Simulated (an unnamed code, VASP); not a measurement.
Two plane-wave programs on H2Os

```
H Os
1.0
     2.57079   -0.03037   -0.00180
    -0.05578    2.64217    0.00278
    -0.31198   -1.05392    9.33700
H Os
4 2
Direct
  0.59187 0.77356 0.89105
  0.54318 0.46770 0.37870
  0.07512 0.06029 0.60797
  0.62809 0.87993 0.15955
  0.05295 0.99187 0.43759
  0.10879 0.82665 0.02513
```

Change from the starting cell: the structure that the rattled cell fell into.

Alike in both runs: functional PBE; k mesh 6 × 6 × 2; occupations gaussian, width 0.1 eV; no spin polarisation.

The unnamed code relaxed the structure, and its values are those at the end. VASP's run is a single point on that final structure, the one shown.

|  | VASP | unnamed code |
| --- | --- | --- |
| version | VASP 6.6.1 | unnamed code |
| potentials or method | VASP PAW PBE potentials, release 64 (H, Os), cutoff 520 eV | scalar-relativistic, plane waves, PAW |
| valence electrons in the cell | 20 | 36 |

|  | VASP | unnamed code | unnamed code less VASP |
| --- | --- | --- | --- |
| gap on the k mesh at the Fermi level (eV) | none | none | - |
| pressure (GPa) | 0.3 | 0.0 | -0.25 |
| rms of the force components (eV/Å) | 0.024 | 0.005 | -0.0189 |

A gap of «none» marks a metal or a gap that the smearing closes. The functional is the same, so the differences come from potentials, cutoffs and numerics. VASP's potentials hold 20 valence electrons a cell and the unnamed code's 36, so a difference there can come from the potentials and not from the codes.

The k mesh is coarse, so the values compare programs but aren't converged. Spin-orbit coupling is off throughout.

Cost of the runs:

|  | unnamed code | VASP |
| --- | --- | --- |
| wall time | 31 s | not given |
| run on | 1 thread | 1 core |
| processor | Arm Neoverse V2 | Intel Xeon 6975P-C (Granite Rapids) |
| launch command | `dft run input.yaml --threads 1 --pin off --max-ram 2560MiB --backend cpu --events-out ev --progress --plain --runs-dir out` | `mpirun -np 1 vasp_std > vasp.out` |

Each time is that of a single run on a shared host, so it is rough. The unnamed code's time covers its whole relaxation, of 6 steps. The unnamed code was a development build.
